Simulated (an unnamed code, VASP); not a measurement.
# SrCdCl4: VASP beside the unnamed code

```
CELL_PARAMETERS angstrom
2.05909 -3.56644 0.00000
-6.17726 -3.56644 0.00000
0.00000 0.00000 -11.45278
ATOMIC_POSITIONS crystal
Sr 0.00000 0.00000 0.00000
Sr 0.50000 0.50000 0.00000
Cd 0.00000 0.00000 0.50000
Cd 0.50000 0.50000 0.50000
Cl 0.50000 0.83333 0.13611
Cl 0.00000 0.33333 0.13611
Cl 0.00000 0.66667 0.86389
Cl 0.50000 0.16667 0.86389
Cl 0.50000 0.83333 0.61389
Cl 0.00000 0.33333 0.61389
Cl 0.00000 0.66667 0.38611
Cl 0.50000 0.16667 0.38611
```

Alike in both runs: task single point; functional PBE; dispersion D3(BJ); k mesh 4 × 2 × 1; occupations gaussian, width 0.1 eV; no spin polarisation.

```csv
,VASP,unnamed code
version,VASP 6.6.1,unnamed code
potentials or method,"VASP PAW PBE potentials, release 64 (Sr_sv, Cd, Cl), cutoff 520 eV","scalar-relativistic, plane waves, PAW"
valence electrons in the cell,100,116
```

The unnamed code gave:

- gap on the k mesh at the Fermi level (eV): 3.39
- least direct gap on the mesh (eV): 3.39
- pressure (GPa): 0.0
- rms of the force components (eV/Å): 0.002

**Question.** Estimate VASP's values.

**Answer.** gap on the k mesh at the Fermi level (eV): 3.38; least direct gap on the mesh (eV): 3.38; pressure (GPa): 0.2; rms of the force components (eV/Å): 0.015.

Atom by atom the forces differ by 0.013 eV/Å (rms over components). VASP's potentials hold 100 valence electrons a cell and the unnamed code's 116, so a difference there can come from the potentials and not from the codes.

The k mesh is coarse, so the values compare programs but aren't converged.

Run times:

- unnamed code: 19 s of wall time on 1 thread of an Intel Xeon at 2.5 GHz (Skylake/Cascade Lake), started by `dft run input.yaml --threads 1 --pin off --max-ram 2560MiB --backend cpu --events-out ev --progress --plain --runs-dir out`.

Each run was timed once on a host shared with other jobs, which can slow it. A time includes anything else that the run computed. The unnamed code was a development build. These times show the scale of the cost.
